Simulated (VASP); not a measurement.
A run of VASP 6.6.1 is set up as follows.

File INCAR:

```
PREC = Accurate ; ENCUT = 500
EDIFF = 1E-7 ; ISMEAR = -1
SIGMA = 0.15 ; LREAL = False
LASPH = True ; NELM = 120
ALGO = Normal ; ISIF = 3
LWAVE = False ; LCHARG = False
GGA = PE ; IVDW = 12
IBRION = 2 ; NSW = 80
EDIFFG = -0.001 ; GGA_COMPAT = False
NELMIN = 4
```

File KPOINTS:

```
regular mesh
0
Gamma
  12 12 8
```

POSCAR

```
Te
1.0
    4.3172510960      0.0000000000      0.0000000000
   -2.1586255480      3.7388491237      0.0000000000
    0.0000000000      0.0000000000      5.9706950441
Te
3
Direct
    0.2845282669      0.0000000000      0.3333333333
    0.0000000000      0.2845282669      0.6666666667
    0.7154717331      0.7154717331      0.0000000000
```

Potentials or basis: VASP PAW PBE potentials, release 64 (Te).

Launch:

```console
$ cat potpaw_PBE.64/Te/POTCAR > POTCAR
$ mpirun -np 1 vasp_std > vasp.out
```

(1) What does it give for the space group after relaxing (to 0.1 Å)?

(2) Estimate the relaxed volume.

(3) What does it give for the dispersion energy per atom?

(4) What does it give for the relaxed cell?

Results:

(1) P3_121 (No. 152).

(2) 31.92 Å³/atom.

(3) -0.459 eV.

(4) a = 4.311 Å, b = 4.311 Å, c = 5.951 Å, α = 90.00°, β = 90.00°, γ = 120.00°.

The PBE+D3(BJ) cell relaxation behind this (3 atoms in its input) took 23 min of wall time on one MPI rank of Intel Xeon 8259CL. The host was shared with other jobs.
